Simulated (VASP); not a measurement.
# ZnSe in VASP: notebook

The runs below take ZnSe through single point, with PBE+D3(BJ).

Program: VASP 6.6.1. These are calculated values, not measurements. Logs are shortened: lines on timing, memory, paths and dates and some standing lists are left out, and cuts for length are marked.

## (1) The cell of the first run

The cell holds a slab with vacuum, 2 atoms: a = 4.138 Å, b = 4.138 Å, c = 28.000 Å, α = 90.00°, β = 90.00°, γ = 120.00°.

## (2) Single point, PBE+D3(BJ)

The input, INCAR:

```
SYSTEM = ZnSe
ALGO     = Normal         ! electronic algorithm
DIPOL    = 0.5 0.5 0.500
EDIFF    = 1E-6           ! SCF threshold, eV
ENCUT    = 400            ! plane-wave cutoff, eV
GGA      = PE             ! functional
GGA_COMPAT= .False.      
IDIPOL   = 3            
ISIF     = 2              ! what is computed and relaxed
ISMEAR   = 0              ! smearing method
IVDW     = 12             ! dispersion correction
LASPH    = .True.         ! aspherical terms in the spheres
LCHARG   = .True.         ! write CHGCAR
LDIPOL   = .True.       
LELF     = .True.         ! ELF
LREAL    = .False.        ! projectors in reciprocal space
LVACPOTAV= .True.       
LVHAR    = .True.       
LWAVE    = .False.        ! write WAVECAR
NBANDS   = 16             ! bands
NELM     = 120            ! most SCF steps
NELMDL   = -8           
PREC     = Accurate       ! precision mode
SIGMA    = 0.02           ! smearing width, eV
```

The input, KPOINTS:

```
k-points
0
Gamma
  9 9 1
  0 0 0
```

The input, POSCAR:

```
ZnSe
1.0
    4.1380000000      0.0000000000      0.0000000000
   -2.0690000000      3.5836131208      0.0000000000
    0.0000000000      0.0000000000     28.0000000000
Zn Se
1 1
Direct
    0.3333333333      0.6666666667      0.5051071429
    0.6666666667      0.3333333333      0.4948928571
```

Potentials or basis: VASP PAW PBE potentials, release 64 (Zn, Se).

The run is started by

```sh
$ cat potpaw_PBE.64/Zn/POTCAR potpaw_PBE.64/Se/POTCAR > POTCAR
$ mpirun -np 1 vasp_std > vasp.out
```

OUTCAR:

```text
SYSTEM = ZnSe
   EDIFF = 1E-6
   ENCUT = 400
   GGA = PE
   ISIF = 2
   ISMEAR = 0
   IVDW = 12
   LASPH = .True.
   LREAL = .False.
   NELM = 120
   NELMDL = -8
   PREC = Accurate
 IVDW          = 12

 ion  position               nearest neighbor table
   1  0.333  0.667  0.505-   2 2.41   2 2.41   2 2.41
   2  0.667  0.333  0.495-   1 2.41   1 2.41   1 2.41

  LATTYP: Found a hexagonal cell.
 ALAT       =     4.1380000000
 C/A-ratio  =     6.7665538908

  Lattice vectors:

 A1 = (   4.1380000000,   0.0000000000,   0.0000000000)
 A2 = (  -2.0690000000,   3.5836131208,   0.0000000000)
 A3 = (   0.0000000000,   0.0000000000,  28.0000000000)

Analysis of symmetry for initial positions (statically):
=====================================================================
 Subroutine PRICEL returns:
 Original cell was already a primitive cell.

 Routine SETGRP: Setting up the symmetry group for a
 hexagonal supercell.

 Subroutine GETGRP returns: Found  6 space group operations
 (whereof  6 operations were pure point group operations)
 out of a pool of 24 trial point group operations.

The static configuration has the point symmetry C_3v.

Analysis of symmetry for dynamics (positions and initial velocities):
=====================================================================
 Subroutine PRICEL returns:
 Original cell was already a primitive cell.

 Routine SETGRP: Setting up the symmetry group for a
 hexagonal supercell.

 Subroutine GETGRP returns: Found  6 space group operations
 (whereof  6 operations were pure point group operations)
 out of a pool of 24 trial point group operations.

The dynamic configuration has the point symmetry C_3v.

 Subroutine INISYM returns: Found  6 space group operations
 (whereof  6 operations are pure point group operations),
 and found     1 'primitive' translations

----------------------------------------------------------------------------------------

                                     Primitive cell

  volume of cell :     415.2118

  direct lattice vectors                    reciprocal lattice vectors
     4.138000000  0.000000000  0.000000000     0.241662639  0.139523990  0.000000000
    -2.069000000  3.583613121  0.000000000     0.000000000  0.279047979  0.000000000
     0.000000000  0.000000000 28.000000000     0.000000000  0.000000000  0.035714286

  length of vectors
[... 71 lines left out ...]
   EDIFFG = 0.1E-04   stopping-criterion for IOM
   NSW    =      0    number of steps for IOM
   IBRION =     -1    ionic relax: 0-MD 1-quasi-New 2-CG
   NFREE  =      0    steps in history (QN), initial steepest desc. (CG)
   ISIF   =      2    stress and relaxation
   ISYM   =      2    0-nonsym 1-usesym 2-fastsym
   POTIM  = 0.5000    time-step for ionic-motion
   TEBEG  =    0.0;   TEEND  =   0.0 temperature during run
   PSTRESS=    0.0 pullay stress
   NELECT =      18.0000    total number of electrons
   NUPDOWN=      -1.0000    fix difference up-down
   EMIN   =  10.00;   EMAX   =-10.00  energy-range for DOS
   EFERMI =   0.00;   METHOD = LEGACY
   ISMEAR =     0;   SIGMA  =   0.02  broadening in eV -4-tet -1-fermi 0-gaus
   EFERMI_NEDOS =   21; number of points for ismear=-14 and -15
   IALGO  =     38    algorithm
   IMIX   =      4    mixing-type and parameters
     AMIX     =   0.40;   BMIX     =  1.00
     AMIX_MAG =   1.60;   BMIX_MAG =  1.00
  volume/ion in A,a.u.               =     207.61      1400.99
  Fermi-wavevector in a.u.,A,eV,Ry     =   0.575099  1.086779  4.499972  0.330739
  Thomas-Fermi vector in A             =   1.617056
   LORBIT       =      0    0 simple, 1 ext, 2 COOP (PROOUT), +10 PAW based schemes
   GGA     = PE    functional components
   LHFCALC =     F    Hartree Fock is set to
   AEXX    =    0.0000 exact exchange contribution
   IVDW    =    12    specifies the selected vdW correction
   LEPSILON=     F    determine dielectric tensor
   LRPA    =     F    only Hartree local field effects (RPA)
 non-spin polarized calculation
 Gauss-broadening in eV      SIGMA  =   0.02
  energy-cutoff  :      400.00
  volume of cell :      415.21
 maximum number of plane-waves:      7564
 NGX is ok and might be reduce to    28
   NGX = 13   NGY = 13   NGZ = 91

 dipolmoment           0.000000      0.000000      0.000002 electrons x Angstroem

 number of electron      18.0000018 magnetization

 dipolmoment           0.000000      0.000000     -0.048433 electrons x Angstroem

 Free energy of the ion-electron system (eV)
  ---------------------------------------------------
  ext. energy  EPLUGINS =         0.00000000
  ---------------------------------------------------
  free energy    TOTEN  =        -5.53523253 eV

  energy without entropy =       -5.53523253  energy(sigma->0) =       -5.53523253

 E-fermi :  -5.0975     XC(G=0):  -1.4800

 val. band max:       -5.1893356177   @ k =   0.3333   0.3333   0.0000
 cond. band min:      -3.5089839846   @ k =   0.0000   0.0000   0.0000
 fundamental gap:      1.6803516330
 Fermi energy:        -5.0975226856

 k-point     1 :       0.0000    0.0000    0.0000
  band No.  band energies     occupation
      1     -17.1771      2.00000
      2     -11.3682      2.00000
      3     -11.3682      2.00000
      4     -11.0016      2.00000
      5     -11.0016      2.00000
      6     -10.9485      2.00000
[... 205 lines left out ...]
      3     -11.1233      2.00000
      4     -11.0749      2.00000
      5     -11.0230      2.00000
      6     -10.7399      2.00000
[... 8 lines left out ...]
     15       3.9148      0.00000
     16       3.9935      0.00000

------------------------ aborting loop because EDIFF is reached ----------------------------------------

 Edisp (eV)   -0.25997

 E8    (eV) :    -0.1162

  FORCE on cell =-STRESS in cart. coord.  units (eV):
  Direction    XX          YY          ZZ          XY          YZ          ZX
  --------------------------------------------------------------------------------------
  -------------------------------------------------------------------------------------
  Total      -1.18104    -1.18104    -0.09072    -0.00000     0.00000     0.00000
  in kB      -4.55726    -4.55726    -0.35006    -0.00000     0.00000     0.00000
  external pressure =       -3.15 kB  Pullay stress =        0.00 kB

 VOLUME and BASIS-vectors are now :
 -----------------------------------------------------------------------------
  energy-cutoff  :      400.00
  volume of cell :      415.21
      direct lattice vectors                 reciprocal lattice vectors
     4.138000000  0.000000000  0.000000000     0.241662639  0.139523990  0.000000000
    -2.069000000  3.583613121  0.000000000     0.000000000  0.279047979  0.000000000
     0.000000000  0.000000000 28.000000000     0.000000000  0.000000000  0.035714286

 POSITION                                       TOTAL-FORCE (eV/Angst)
 -----------------------------------------------------------------------------------
     -0.00000      2.38908     14.14300        -0.000000     -0.000000     -0.075324
      2.06900      1.19454     13.85700         0.000000      0.000000      0.075324
 -----------------------------------------------------------------------------------
    total drift:                               -0.000003      0.000002      0.000194

  FREE ENERGIE OF THE ION-ELECTRON SYSTEM (eV)
  ---------------------------------------------------
  free  energy   TOTEN  =        -5.7952073155 eV

  energy  without entropy=       -5.7952073155  energy(sigma->0) =       -5.79520732

 vacuum level on the upper side and lower side of the slab         0.475         1.065
```

It took 2.1 min on 1 thread of AMD EPYC (Zen 4), shared host; peak memory 0.37 GiB.

Results:

```
Free energy                : -5.7952 eV
Largest force              : 0.075 eV/Å
Band gap on the k mesh     : 1.68 eV (least direct gap 1.70 eV)
Dispersion energy per atom : -0.130 eV
```

Forces on the atoms (eV/Å):
```
Zn   0.000  0.000 -0.075
Se   0.000  0.000  0.075
```

## (3) Single point, PBE+D3(BJ)

This run uses another cell than the first one.

The input, INCAR:

```
SYSTEM = ZnSe
  ALGO = Normal
  DIPOL = 0.5 0.5 0.500
  EDIFF = 1E-6
  ENCUT = 400
  GGA = PE
  GGA_COMPAT = .False.
  IDIPOL = 3
  ISIF = 2
  ISMEAR = 0
  IVDW = 12
  LASPH = .True.
  LCHARG = .False.
  LDIPOL = .True.
  LREAL = .False.
  LWAVE = .False.
  NBANDS = 16
  NELM = 120
  NELMDL = -8
  PREC = Accurate
  SIGMA = 0.02
```

KPOINTS is that of step 2.

The input, POSCAR:

```
ZnSe
1.0
    4.0070000000      0.0000000000      0.0000000000
   -2.0035000000      3.4701637930      0.0000000000
    0.0000000000      0.0000000000     28.0000000000
Zn Se
1 1
Direct
    0.3333333333      0.6666666667      0.5153035714
    0.6666666667      0.3333333333      0.4846964286
```

Potentials or basis: VASP PAW PBE potentials, release 64 (Zn, Se).

The run is started by

```sh
$ cat potpaw_PBE.64/Zn/POTCAR potpaw_PBE.64/Se/POTCAR > POTCAR
$ mpirun -np 1 vasp_std > vasp.out
```

OUTCAR:

```text
SYSTEM = ZnSe
   EDIFF = 1E-6
   ENCUT = 400
   GGA = PE
   ISIF = 2
   ISMEAR = 0
   IVDW = 12
   LASPH = .True.
   LREAL = .False.
   NELM = 120
   NELMDL = -8
   PREC = Accurate
 IVDW          = 12

 ion  position               nearest neighbor table
   1  0.333  0.667  0.515-   2 2.47   2 2.47   2 2.47
   2  0.667  0.333  0.485-   1 2.47   1 2.47   1 2.47

  LATTYP: Found a hexagonal cell.
 ALAT       =     4.0070000000
 C/A-ratio  =     6.9877714000

  Lattice vectors:

 A1 = (   4.0070000000,   0.0000000000,   0.0000000000)
[... 407 lines left out ...]

 Edisp (eV)   -0.27749

 E8    (eV) :    -0.1245

  FORCE on cell =-STRESS in cart. coord.  units (eV):
  Direction    XX          YY          ZZ          XY          YZ          ZX
  --------------------------------------------------------------------------------------
  -------------------------------------------------------------------------------------
  Total      -1.01111    -1.01111    -1.05357    -0.00000     0.00000     0.00000
  in kB      -4.16084    -4.16084    -4.33557    -0.00000     0.00000     0.00000
  external pressure =       -4.22 kB  Pullay stress =        0.00 kB

 VOLUME and BASIS-vectors are now :
 -----------------------------------------------------------------------------
  energy-cutoff  :      400.00
  volume of cell :      389.34
      direct lattice vectors                 reciprocal lattice vectors
     4.007000000  0.000000000  0.000000000     0.249563264  0.144085418  0.000000000
    -2.003500000  3.470163793  0.000000000     0.000000000  0.288170836  0.000000000
     0.000000000  0.000000000 28.000000000     0.000000000  0.000000000  0.035714286

 POSITION                                       TOTAL-FORCE (eV/Angst)
 -----------------------------------------------------------------------------------
     -0.00000      2.31344     14.42850        -0.000000      0.000000     -1.154342
      2.00350      1.15672     13.57150         0.000000     -0.000000      1.154342
 -----------------------------------------------------------------------------------
    total drift:                               -0.000001     -0.000000     -0.000620

  FREE ENERGIE OF THE ION-ELECTRON SYSTEM (eV)
  ---------------------------------------------------
  free  energy   TOTEN  =        -5.5738797324 eV

  energy  without entropy=       -5.5738797324  energy(sigma->0) =       -5.57387973

 vacuum level on the upper side and lower side of the slab        -0.105         1.622
```

stdout:

```text
POSCAR found type information on POSCAR ZnSe
 POSCAR found :  2 types and       2 ions
 scaLAPACK will be used
 LDA part: xc-table for (Slater+PW92), standard interpolation
 POSCAR, INCAR and KPOINTS ok, starting setup
 FFT: planning ... GRIDC
 FFT: planning ... GRID_SOFT
 FFT: planning ... GRID
 WAVECAR not read
 entering main loop
```

Run time: 2.2 min. Hardware: 1 thread of Intel Xeon 8481C, shared host; peak memory 0.4 GiB.

Results:

| Item | Value |
| --- | --- |
| Free energy | -5.5739 eV |
| Largest force | 1.154 eV/Å |
| Band gap on the k mesh | 1.72 eV |
| Dispersion energy per atom | -0.139 eV |

Forces on the atoms (eV/Å):
```
Zn   0.000  0.000 -1.154
Se   0.000  0.000  1.154
```

Levels at points of the mesh, in eV from the valence-band top:
```tsv
k point	band 6	band 7	band 8	band 9	band 10	band 11	band 12	band 13
(0.00, 0.00, 0.00)	-6.11	-2.55	0.00	0.00	1.72	3.52	4.37	4.96
```

## (4) Single point, PBE+D3(BJ)

This run uses another cell than the first one.

The input, INCAR:

```
ALGO = Normal
DIPOL = 0.5 0.5 0.500
EDIFF = 1E-6
ENCUT = 400
GGA = PE
GGA_COMPAT = False
IDIPOL = 3
ISIF = 2
ISMEAR = 0
IVDW = 12
LASPH = True
LCHARG = True
LDIPOL = True
LELF = True
LREAL = False
LVACPOTAV = True
LVHAR = True
LWAVE = False
NBANDS = 16
NELM = 120
NELMDL = -8
PREC = Accurate
SIGMA = 0.02
```

The input, KPOINTS:

```
k-points
0
Gamma
  9 9 1
```

The input, POSCAR:

```
ZnSe
1.0
    4.0730000000      0.0000000000      0.0000000000
   -2.0365000000      3.5273214696      0.0000000000
    0.0000000000      0.0000000000     28.0000000000
Zn Se
1 1
Direct
    0.3333333333      0.6666666667      0.5051071429
    0.6666666667      0.3333333333      0.4948928571
```

The run is started by

```sh
$ cat potpaw_PBE.64/Zn/POTCAR potpaw_PBE.64/Se/POTCAR > POTCAR
$ mpirun -np 1 vasp_std > vasp.out
```

It took 83 s on 1 thread of Intel Xeon 8481C, shared host; peak memory 0.41 GiB.

Results (log left out):

```
Free energy                : -5.8147 eV
Largest force              : 0.015 eV/Å
Band gap on the k mesh     : 1.87 eV
Dispersion energy per atom : -0.135 eV
```

Forces in eV/Å, atoms in the order of the input:
```
Zn   0.000  0.000 -0.015
Se   0.000  0.000  0.015
```

Levels at points of the mesh, in eV from the valence-band top:
```tsv
k point	band 5	band 6	band 7	band 8	band 9	band 10	band 11	band 12	band 13	band 14
(0.00, 0.00, 0.00)	-5.88	-5.82	-1.51	0.00	0.00	1.87	4.92	5.72	5.79	6.30
```

## (5) Single point, PBE+D3(BJ)

This run uses another cell than the first one.

The input, INCAR:

```
SYSTEM = ZnSe
ALGO = Normal
DIPOL = 0.5 0.5 0.500
EDIFF = 1E-6
ENCUT = 400
GGA = PE
GGA_COMPAT = .FALSE.
IDIPOL = 3
ISIF = 2
ISMEAR = 0
IVDW = 12
LASPH = .TRUE.
LCHARG = .FALSE.
LDIPOL = .TRUE.
LREAL = .FALSE.
LWAVE = .FALSE.
NBANDS = 16
NELM = 120
NELMDL = -8
PREC = Accurate
SIGMA = 0.02
```

The input, KPOINTS:

```
k-points
0
G
  9 9 1
  0 0 0
```

The input, POSCAR:

```
ZnSe
1.0
    4.2690000000      0.0000000000      0.0000000000
   -2.1345000000      3.6970624487      0.0000000000
    0.0000000000      0.0000000000     28.0000000000
Zn Se
1 1
Direct
    0.3333333333      0.6666666667      0.5178571429
    0.6666666667      0.3333333333      0.4821428571
```

The run is started by

```sh
$ cat potpaw_PBE.64/Zn/POTCAR potpaw_PBE.64/Se/POTCAR > POTCAR
$ mpirun -np 1 vasp_std > vasp.out
```

Wall time 99 s (1 thread of Intel Xeon 8481C, shared host); peak memory 0.4 GiB.

The run converged. Its results:

- Free energy: -5.0535 eV
- Largest force: 1.807 eV/Å
- Band gap on the k mesh: 1.37 eV
- Dispersion energy per atom: -0.118 eV

Forces in eV/Å, atoms in the order of the input:
```
Zn   0.000  0.000 -1.807
Se   0.000  0.000  1.807
```

Levels at points of the mesh, in eV from the valence-band top:
```
           k point  band 7  band 8  band 9  band 10  band 11  band 12
(0.00, 0.00, 0.00)   -2.24    0.00    0.00     1.37     3.42     4.48
```

## (6) Overview

```tsv
cell	gap on the mesh (eV)	largest force (eV/Å)
a = 4.138, b = 4.138, c = 28.000 Å, angles 90.0, 90.0, 120.0°, 2 atoms, atomic positions A	1.68	0.08
a = 4.007, b = 4.007, c = 28.000 Å, angles 90.0, 90.0, 120.0°, 2 atoms, atomic positions B	1.72	1.15
a = 4.073, b = 4.073, c = 28.000 Å, angles 90.0, 90.0, 120.0°, 2 atoms, atomic positions A	1.87	0.01
a = 4.269, b = 4.269, c = 28.000 Å, angles 90.0, 90.0, 120.0°, 2 atoms, atomic positions C	1.37	1.81
```

Alike in all rows: task single point; level PBE+D3(BJ); potentials or basis VASP PAW PBE potentials, release 64 (Zn, Se); no spin polarisation; k mesh 9 × 9 × 1; cutoff (eV) 400; smearing gaussian 0.02 eV.

Total energies depend on the potentials used, so only differences within one code and one set of settings carry meaning.
